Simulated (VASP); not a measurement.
Here is a VASP 6.6.1 calculation.

File INCAR:

```
SYSTEM = I
  ALGO = Normal
  EDIFF = 1E-6
  ENCUT = 520
  GGA = PE
  ISIF = 2
  ISMEAR = -1
  LASPH = .TRUE.
  LCHARG = .FALSE.
  LREAL = .FALSE.
  LWAVE = .FALSE.
  NBANDS = 10
  NELM = 80
  PREC = Accurate
  SIGMA = 0.05
```

KPOINTS

```
k-points
0
G
  13 13 13
  0 0 0
```

File POSCAR:

```
I
1.0
    3.4635816557      0.0000000000      0.0000000000
    0.0000000000      3.4635816557      0.0000000000
    0.0000000000      0.0000000000      3.4635816557
I
1
Direct
    0.0000000000      0.0000000000      0.0000000000
```

Potentials or basis: VASP PAW PBE potentials, release 64 (I).

Run with:

```bash
$ cat potpaw_PBE.64/I/POTCAR > POTCAR
$ mpirun -np 1 vasp_std > vasp.out
```

Problem. What does it give for the pressure?

Solution. 0.0 GPa.

Problem. Estimate the band gap on the k mesh.

Solution. Zero (an odd number of electrons rules out a gap without spin polarisation).

Caveat: spin-orbit coupling is left out, which moves the levels of the heavy elements; an odd number of electrons without spin polarisation forces a metal; a magnetic or distorted state may lie lower.

Run time: the PBE single point behind this took 28 s of wall time on one MPI rank of Intel Xeon 8481C. The host was shared with other jobs, which can slow a run.
